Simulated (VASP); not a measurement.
A run of VASP 6.6.1:

INCAR

```
ALGO     = Normal         # electronic algorithm
EDIFF    = 1E-6           # SCF threshold, eV
ENCUT    = 500            # plane-wave cutoff, eV
GGA      = PE             # functional
GGA_COMPAT= F            
ISIF     = 2              # what is computed and relaxed
ISMEAR   = 0              # smearing method
LASPH    = T              # aspherical terms in the spheres
LCHARG   = F              # write CHGCAR
LREAL    = F              # projectors in reciprocal space
LWAVE    = F              # write WAVECAR
NBANDS   = 66             # bands
NELM     = 120            # most SCF steps
PREC     = Accurate       # precision mode
SIGMA    = 0.1            # smearing width, eV
```

The input KPOINTS:

```
k-points
0
Gamma
  6 6 1
```

File POSCAR:

```
In5GaAs6
1.0
    4.3245454000      0.0000000000      0.0000000000
   -2.1622727000      3.7451661000      0.0000000000
    0.0000000000      0.0000000000     21.2129578000
In Ga As
5 1 6
Direct
    0.0000000000      0.0000000000      0.0000990000
    0.3333333000      0.6666667000      0.8306260000
    0.6666667000      0.3333333000      0.6611700000
    0.3333333000      0.6666667000      0.3390860000
    0.6666667000      0.3333333000      0.1695590000
    0.0000000000      0.0000000000      0.5004590000
    0.3333333000      0.6666667000      0.9566420000
    0.6666667000      0.3333333000      0.7871990000
    0.0000000000      0.0000000000      0.6179280000
    0.3333333000      0.6666667000      0.4656070000
    0.6666667000      0.3333333000      0.2955240000
    0.0000000000      0.0000000000      0.1261000000
```

Potentials or basis: VASP PAW PBE potentials, release 64 (In_d, Ga_d, As).

Run with:

```bash
$ cat potpaw_PBE.64/In_d/POTCAR potpaw_PBE.64/Ga_d/POTCAR potpaw_PBE.64/As/POTCAR > POTCAR
$ mpirun -np 1 vasp_std > vasp.out
```

Hardware: 1 thread of Intel Xeon 8481C, on a shared host.

Problem. Estimate the wall time of this run.

Solution. Run time: 4.9 min on 1 thread of Intel Xeon 8481C (shared host), peak memory 0.44 GiB. Counts: scf iterations 15, k points 7.
